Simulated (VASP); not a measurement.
# Ag in VASP: further runs

The runs below take Ag through single point, relaxation of the atoms, with PBE.

Program: VASP 6.6.1. These are calculated values, not measurements. Logs are shortened: lines on timing, memory, paths and dates and some standing lists are left out, and cuts for length are marked.

**1. The cell of the first run**

The cell holds a slab with vacuum, 5 atoms: a = 2.932 Å, b = 2.932 Å, c = 25.577 Å, α = 90.00°, β = 90.00°, γ = 120.00°.

**2. Single point, PBE**

Contents of INCAR:

```
SYSTEM = Ag
ALGO = Normal
DIPOL = 0.5 0.5 0.500
EDIFF = 1E-6
ENCUT = 400
GGA = PE
GGA_COMPAT = .FALSE.
IDIPOL = 3
ISIF = 2
ISMEAR = -1
LASPH = .TRUE.
LCHARG = .FALSE.
LDIPOL = .TRUE.
LREAL = .FALSE.
LWAVE = .FALSE.
NBANDS = 36
NELM = 120
NELMDL = -8
PREC = Accurate
SIGMA = 0.05
```

Contents of KPOINTS:

```
k-points
0
G
  14 14 1
  0 0 0
```

Contents of POSCAR:

```
Ag
1.0
    2.9322829450      0.0000000000      0.0000000000
   -1.4661414725      2.5394315215      0.0000000000
    0.0000000000      0.0000000000     25.5768000000
Ag
5
Direct
    0.8333333330      0.1666666670      0.3127835385
    0.1666666670      0.8333333330      0.4063917690
    0.5000000000      0.5000000000      0.5000000000
    0.8333333330      0.1666666670      0.5936082310
    0.1666666670      0.8333333330      0.6872164615
```

Potentials or basis: VASP PAW PBE potentials, release 64 (Ag).

On the command line:

```console
$ cat potpaw_PBE.64/Ag/POTCAR > POTCAR
$ mpirun -np 1 vasp_std > vasp.out
```

OUTCAR:

```text
SYSTEM = Ag
   EDIFF = 1E-6
   ENCUT = 400
   GGA = PE
   ISIF = 2
   ISMEAR = -1
   LASPH = .TRUE.
   LREAL = .FALSE.
   NELM = 120
   NELMDL = -8
   PREC = Accurate

 ion  position               nearest neighbor table
   1  0.833  0.167  0.313-   2 2.93   2 2.93   2 2.93
   2  0.167  0.833  0.406-   1 2.93   1 2.93   1 2.93   3 2.93   3 2.93   3 2.93
   3  0.500  0.500  0.500-   2 2.93   4 2.93   2 2.93   4 2.93   2 2.93   4 2.93
   4  0.833  0.167  0.594-   5 2.93   5 2.93   5 2.93   3 2.93   3 2.93   3 2.93
   5  0.167  0.833  0.687-   4 2.93   4 2.93   4 2.93

  LATTYP: Found a hexagonal cell.
 ALAT       =     2.9322829450
 C/A-ratio  =     8.7224870450

  Lattice vectors:

 A1 = (   2.9322829450,   0.0000000000,   0.0000000000)
 A2 = (  -1.4661414725,   2.5394315215,   0.0000000000)
 A3 = (   0.0000000000,   0.0000000000,  25.5768000000)

Analysis of symmetry for initial positions (statically):
=====================================================================
 Subroutine PRICEL returns:
 Original cell was already a primitive cell.

 Routine SETGRP: Setting up the symmetry group for a
 hexagonal supercell.

 Subroutine GETGRP returns: Found 12 space group operations
 (whereof  4 operations were pure point group operations)
 out of a pool of 24 trial point group operations.

The static configuration has the point symmetry C_2h.
 The point group associated with its full space group is D_3d.

Analysis of symmetry for dynamics (positions and initial velocities):
=====================================================================
 Subroutine PRICEL returns:
 Original cell was already a primitive cell.

 Routine SETGRP: Setting up the symmetry group for a
 hexagonal supercell.

 Subroutine GETGRP returns: Found 12 space group operations
 (whereof  4 operations were pure point group operations)
 out of a pool of 24 trial point group operations.

The dynamic configuration has the point symmetry C_2h.
 The point group associated with its full space group is D_3d.

 Subroutine INISYM returns: Found 12 space group operations
 (whereof  4 operations are pure point group operations),
 and found     1 'primitive' translations

----------------------------------------------------------------------------------------

                                     Primitive cell

  volume of cell :     190.4533

  direct lattice vectors                    reciprocal lattice vectors
     2.932282945  0.000000000  0.000000000     0.341031210  0.196894461  0.000000000
    -1.466141472  2.539431522  0.000000000     0.000000000  0.393788921  0.000000000
     0.000000000  0.000000000 25.576800000     0.000000000  0.000000000  0.039097933

  length of vectors
     2.932282945  2.932282945 25.576800000     0.393788921  0.393788921  0.039097933

  position of ions in fractional coordinates (direct lattice)
     0.833333333  0.166666667  0.312783538
     0.166666667  0.833333333  0.406391769
     0.500000000  0.500000000  0.500000000
     0.833333333  0.166666667  0.593608231
     0.166666667  0.833333333  0.687216462

  ion indices of the primitive-cell ions
   primitive index   ion index
                 1           1
                 2           2
                 3           3
                 4           4
                 5           5

----------------------------------------------------------------------------------------

 KPOINTS: k-points

Automatic generation of k-mesh.
 Grid dimensions read from file:
 generate k-points for:   14   14    1

 Generating k-lattice:

  Cartesian coordinates                     Fractional coordinates (reciprocal lattice)
     0.024359372  0.014063890  0.000000000     0.071428571  0.000000000  0.000000000
     0.000000000  0.028127780  0.000000000     0.000000000  0.071428571  0.000000000
     0.000000000  0.000000000  0.039097933     0.000000000  0.000000000  1.000000000

  Length of vectors
     0.028127780  0.028127780  0.039097933

  Shift w.r.t. Gamma in fractional coordinates (k-lattice)
     0.000000000  0.000000000  0.000000000

 Subroutine IBZKPT returns following result:
 ===========================================

 Found     24 irreducible k-points:

 Following reciprocal coordinates:
            Coordinates               Weight
  0.000000  0.000000  0.000000      1.000000
  0.071429  0.000000  0.000000      6.000000
  0.142857  0.000000  0.000000      6.000000
  0.214286  0.000000  0.000000      6.000000
  0.285714  0.000000  0.000000      6.000000
  0.357143  0.000000  0.000000      6.000000
[... 16 lines left out ...]
  0.285714  0.285714  0.000000      6.000000
  0.357143  0.285714  0.000000      6.000000
   k-points           NKPTS =     24   k-points in BZ     NKDIM =     24   number of bands    NBANDS=     36
   number of dos      NEDOS =    301   number of ions     NIONS =      5
   total plane-waves  NPLWV =  67200
   dimension x,y,z NGX =    20 NGY =   20 NGZ =  168
   dimension x,y,z NGXF=    40 NGYF=   40 NGZF=  336
   ions per type =               5
   NGX,Y,Z   is equivalent  to a cutoff of  11.34, 11.34, 10.92 a.u.
   NGXF,Y,Z  is equivalent  to a cutoff of  22.68, 22.68, 21.84 a.u.
 SYSTEM =  Ag
   PREC   = accura    normal or accurate (medium, high low for compatibility)
   ISTART =      0    job   : 0-new  1-cont  2-samecut
   ICHARG =      2    charge: 1-file 2-atom 10-const
   ISPIN  =      1    spin polarized calculation?
   LNONCOLLINEAR =      F non collinear calculations
   LSORBIT =      F    spin-orbit coupling
   LASPH  =      T    aspherical Exc in radial PAW
   ENCUT  =  400.0 eV  29.40 Ry    5.42 a.u.   4.78  4.78 41.71*2*pi/ulx,y,z
   NELM   =    120;   NELMIN=  2; NELMDL= -8     # of ELM steps
   EDIFF  = 0.1E-05   stopping-criterion for ELM
   LREAL  =      F    real-space projection
   EDIFFG = 0.1E-04   stopping-criterion for IOM
   NSW    =      0    number of steps for IOM
   IBRION =     -1    ionic relax: 0-MD 1-quasi-New 2-CG
   NFREE  =      0    steps in history (QN), initial steepest desc. (CG)
   ISIF   =      2    stress and relaxation
   ISYM   =      2    0-nonsym 1-usesym 2-fastsym
   POTIM  = 0.5000    time-step for ionic-motion
   TEBEG  =    0.0;   TEEND  =   0.0 temperature during run
   PSTRESS=    0.0 pullay stress
   NELECT =      55.0000    total number of electrons
   NUPDOWN=      -1.0000    fix difference up-down
   EMIN   =  10.00;   EMAX   =-10.00  energy-range for DOS
   EFERMI =   0.00;   METHOD = LEGACY
   ISMEAR =    -1;   SIGMA  =   0.05  broadening in eV -4-tet -1-fermi 0-gaus
   EFERMI_NEDOS =   21; number of points for ismear=-14 and -15
   IALGO  =     38    algorithm
   IMIX   =      4    mixing-type and parameters
     AMIX     =   0.40;   BMIX     =  1.00
     AMIX_MAG =   1.60;   BMIX_MAG =  1.00
  volume/ion in A,a.u.               =      38.09       257.05
  Fermi-wavevector in a.u.,A,eV,Ry     =   1.082097  2.044867 15.931524  1.170934
  Thomas-Fermi vector in A             =   2.218130
   LORBIT       =      0    0 simple, 1 ext, 2 COOP (PROOUT), +10 PAW based schemes
   GGA     = PE    functional components
   LHFCALC =     F    Hartree Fock is set to
   AEXX    =    0.0000 exact exchange contribution
   IVDW    =     0    specifies the selected vdW correction
   LEPSILON=     F    determine dielectric tensor
   LRPA    =     F    only Hartree local field effects (RPA)
 non-spin polarized calculation
  energy-cutoff  :      400.00
  volume of cell :      190.45
 maximum number of plane-waves:      3480
 NGX is ok and might be reduce to    20

 dipolmoment           0.000000      0.000000      0.000000 electrons x Angstroem

 number of electron      55.0000003 magnetization

 dipolmoment           0.000000      0.000000     -0.000000 electrons x Angstroem

 Free energy of the ion-electron system (eV)
  ---------------------------------------------------
  ext. energy  EPLUGINS =         0.00000000
  ---------------------------------------------------
  free energy    TOTEN  =       -12.89320916 eV

  energy without entropy =      -12.87940938  energy(sigma->0) =      -12.88630927

 E-fermi :   1.3371     XC(G=0):  -6.2370

 val. band max:        1.2341674821   @ k =   0.0714   0.0714   0.0000
 cond. band min:       1.3851483994   @ k =   0.5000   0.0000   0.0000
 fundamental gap:      0.1509809174
 Fermi energy:         1.3370809604

 k-point     1 :       0.0000    0.0000    0.0000
  band No.  band energies     occupation
      1      -5.8688      2.00000
      2      -5.2440      2.00000
      3      -4.7452      2.00000
      4      -4.5730      2.00000
      5      -4.5622      2.00000
      6      -3.3365      2.00000
[... 28 lines left out ...]
     35       7.3350      0.00000
     36       7.7159      0.00000

 k-point     2 :       0.0714    0.0000    0.0000
  band No.  band energies     occupation
      1      -5.7344      2.00000
      2      -5.1152      2.00000
      3      -4.6570      2.00000
      4      -4.4803      2.00000
      5      -4.4488      2.00000
      6      -3.4196      2.00000
[... 28 lines left out ...]
     35       7.4498      0.00000
     36       7.8242      0.00000

 k-point     3 :       0.1429    0.0000    0.0000
  band No.  band energies     occupation
      1      -5.3567      2.00000
      2      -4.7713      2.00000
      3      -4.4360      2.00000
      4      -4.2543      2.00000
      5      -4.1530      2.00000
      6      -3.5882      2.00000
[... 28 lines left out ...]
     35       7.7978      0.00000
     36       8.1502      0.00000

 k-point     4 :       0.2143    0.0000    0.0000
  band No.  band energies     occupation
      1      -4.8540      2.00000
      2      -4.4204      2.00000
      3      -4.2689      2.00000
      4      -4.0749      2.00000
      5      -3.8908      2.00000
      6      -3.8051      2.00000
[... 28 lines left out ...]
     35       8.3824      0.00000
     36       8.6956      0.00000

 k-point     5 :       0.2857    0.0000    0.0000
  band No.  band energies     occupation
      1      -4.5492      2.00000
      2      -4.3717      2.00000
      3      -4.2937      2.00000
      4      -4.1636      2.00000
      5      -4.0698      2.00000
      6      -3.8570      2.00000
[... 655 lines left out ...]
 k-point    22 :       0.3571    0.2143    0.0000
  band No.  band energies     occupation
      1      -4.3702      2.00000
      2      -4.2085      2.00000
      3      -4.1142      2.00000
      4      -4.0510      2.00000
      5      -3.9355      2.00000
      6      -3.8910      2.00000
[... 28 lines left out ...]
     35       7.8742      0.00000
     36       8.4473      0.00000

 k-point    23 :       0.2857    0.2857    0.0000
  band No.  band energies     occupation
      1      -4.2129      2.00000
      2      -4.1907      2.00000
      3      -4.0032      2.00000
      4      -3.8999      2.00000
      5      -3.7943      2.00000
      6      -3.7398      2.00000
[... 28 lines left out ...]
     35       7.5464      0.00000
     36       8.0082      0.00000

 k-point    24 :       0.3571    0.2857    0.0000
  band No.  band energies     occupation
      1      -4.2095      2.00000
      2      -4.0686      2.00000
      3      -4.0172      2.00000
      4      -3.8985      2.00000
      5      -3.8425      2.00000
      6      -3.7630      2.00000
[... 28 lines left out ...]
     35       7.2726      0.00000
     36       7.6698      0.00000

------------------------ aborting loop because EDIFF is reached ----------------------------------------

 vacuum level on the upper side and lower side of the slab       (xc-potential included)        -0.106        -0.106

  FORCE on cell =-STRESS in cart. coord.  units (eV):
  Direction    XX          YY          ZZ          XY          YZ          ZX
  --------------------------------------------------------------------------------------
  -------------------------------------------------------------------------------------
  Total       -1.0687823     -1.0687823     -0.7572782      0.0000000      0.0000000      0.0000000
  in kB       -8.9910669     -8.9910669     -6.3705580      0.0000000      0.0000000      0.0000000
  external PRESSURE =      -8.1175640 kB  Pullay stress =       0.0000000 kB

 VOLUME and BASIS-vectors are now :
 -----------------------------------------------------------------------------
  energy-cutoff  :      400.00
  volume of cell :      190.45
      direct lattice vectors                 reciprocal lattice vectors
     2.932282945  0.000000000  0.000000000     0.341031210  0.196894461  0.000000000
    -1.466141472  2.539431522  0.000000000     0.000000000  0.393788921  0.000000000
     0.000000000  0.000000000 25.576800000     0.000000000  0.000000000  0.039097933

 POSITION                                       TOTAL-FORCE (eV/Angst)
 -----------------------------------------------------------------------------------
      2.19921      0.42324      8.00000        -0.000000     -0.000000      0.039186
     -0.73307      2.11619     10.39420        -0.000000     -0.000000      0.032455
      0.73307      1.26972     12.78840         0.000000     -0.000000     -0.000000
      2.19921      0.42324     15.18260         0.000000      0.000000     -0.032455
     -0.73307      2.11619     17.57680        -0.000000      0.000000     -0.039186
 -----------------------------------------------------------------------------------
    total drift:                               -0.000000     -0.000000     -0.000000

  FREE ENERGIE OF THE ION-ELECTRON SYSTEM (eV)
  ---------------------------------------------------
  free  energy   TOTEN  =       -12.8932091622 eV

  energy  without entropy=      -12.8794093797  energy(sigma->0) =      -12.88630927

 vacuum level on the upper side and lower side of the slab         5.687         5.687
```

It took 3.7 min on 1 thread of Intel Xeon 8481C, shared host; peak memory 0.27 GiB.

Results:

* Free energy: -12.8932 eV
* Largest force: 0.039 eV/Å
* Band gap on the k mesh: zero (an odd number of electrons rules out a gap without spin polarisation)

Forces on the atoms (eV/Å):
```
Ag   0.000  0.000  0.039
Ag   0.000  0.000  0.032
Ag   0.000  0.000  0.000
Ag   0.000  0.000 -0.032
Ag   0.000  0.000 -0.039
```

Levels at points of the mesh, in eV from the Fermi level:
```csv
k point,band 24,band 25,band 26,band 27,band 28,band 29,band 30,band 31,band 32,band 33
"(0.00, 0.00, 0.00)",-3.43,-3.19,-3.19,-3.02,-3.02,-2.68,-0.66,0.25,3.89,4.34
"(0.50, 0.00, 0.00)",-2.75,-2.74,0.05,0.64,1.11,1.45,1.62,3.66,4.25,4.75
```

**3. Single point, PBE**

Contents of INCAR:

```
PREC     = Accurate       # precision mode
ENCUT    = 400            # plane-wave cutoff, eV
EDIFF    = 1E-6           # SCF threshold, eV
ISMEAR   = -1             # smearing method
SIGMA    = 0.05           # smearing width, eV
LREAL    = F              # projectors in reciprocal space
LASPH    = T              # aspherical terms in the spheres
NELM     = 120            # most SCF steps
ALGO     = Normal         # electronic algorithm
ISIF     = 2              # what is computed and relaxed
LWAVE    = F              # write WAVECAR
LCHARG   = F              # write CHGCAR
LDIPOL   = T            
IDIPOL   = 3            
DIPOL    = 0.5 0.5 0.500
GGA      = PE             # functional
NBANDS   = 36             # bands
GGA_COMPAT= F            
NELMDL   = -8
```

Contents of KPOINTS:

```
regular mesh
0
Gamma
  14 14 1
```

Contents of POSCAR:

```
Ag
1.0
    2.9322829450      0.0000000000      0.0000000000
   -1.4661414725      2.5394315215      0.0000000000
    0.0000000000      0.0000000000     25.5768000000
Ag
5
Direct
    0.8333333333      0.1666666667      0.3142252351
    0.1666666667      0.8333333333      0.4073356663
    0.5000000000      0.5000000000      0.5000000004
    0.8333333333      0.1666666667      0.5926643334
    0.1666666667      0.8333333333      0.6857747647
```

Potentials or basis: VASP PAW PBE potentials, release 64 (Ag).

On the command line:

```console
$ cat potpaw_PBE.64/Ag/POTCAR > POTCAR
$ mpirun -np 1 vasp_std > vasp.out
```

Wall time 3.1 min (1 thread of Intel Xeon 8481C, shared host); peak memory 0.27 GiB.

The run converged. Its results:

- Free energy: -12.8955 eV
- Largest force: 0.005 eV/Å
- Band gap on the k mesh: zero (an odd number of electrons rules out a gap without spin polarisation)

Forces on the atoms (eV/Å):
```
Ag   0.000  0.000  0.005
Ag   0.000  0.000 -0.005
Ag   0.000  0.000  0.000
Ag   0.000  0.000  0.005
Ag   0.000  0.000 -0.005
```

Levels at points of the mesh, in eV from the Fermi level:
| k point | band 24 | band 25 | band 26 | band 27 | band 28 | band 29 | band 30 | band 31 | band 32 | band 33 |
| --- | --- | --- | --- | --- | --- | --- | --- | --- | --- | --- |
| (0.00, 0.00, 0.00) | -3.45 | -3.20 | -3.20 | -3.01 | -3.01 | -2.67 | -0.65 | 0.27 | 3.91 | 4.34 |
| (0.50, 0.00, 0.00) | -2.75 | -2.74 | 0.02 | 0.63 | 1.10 | 1.44 | 1.62 | 3.68 | 4.25 | 4.76 |

**4. Single point, PBE**

Contents of INCAR:

```
PREC = Accurate
ENCUT = 400
EDIFF = 1E-6
ISMEAR = -1
SIGMA = 0.05
LREAL = False
LASPH = True
NELM = 120
ALGO = Normal
ISIF = 2
LWAVE = False
LCHARG = True
GGA = PE
LELF = True
LVHAR = True
NBANDS = 36
GGA_COMPAT = False
NELMDL = -8
```

Contents of KPOINTS:

```
Automatic mesh
0
Gamma
  14 14 1
```

POSCAR is that of step 3.

On the command line:

```console
$ cat potpaw_PBE.64/Ag/POTCAR > POTCAR
$ mpirun -np 1 vasp_std > vasp.out
```

Run time: 3 min. Hardware: 1 thread of Intel Xeon 8481C, shared host; peak memory 0.27 GiB.

It converged, with:

- Free energy: -12.8955 eV
- Largest force: 0.005 eV/Å
- Band gap on the k mesh: zero (an odd number of electrons rules out a gap without spin polarisation)

Forces on the atoms (eV/Å):
```
Ag   0.000  0.000  0.005
Ag   0.000  0.000 -0.005
Ag   0.000  0.000  0.000
Ag   0.000  0.000  0.005
Ag   0.000  0.000 -0.005
```

Levels at points of the mesh, in eV from the Fermi level:
```tsv
k point	band 24	band 25	band 26	band 27	band 28	band 29	band 30	band 31	band 32	band 33
(0.00, 0.00, 0.00)	-3.45	-3.20	-3.20	-3.01	-3.01	-2.67	-0.65	0.27	3.91	4.34
(0.50, 0.00, 0.00)	-2.75	-2.74	0.02	0.63	1.10	1.44	1.62	3.68	4.25	4.76
```

Caveat: there is no dipole correction, which matters where the two faces differ.

(Part 1 of 2 ends here.)

The gap in the log of VASP goes by the Fermi energy; the results here count the filled bands.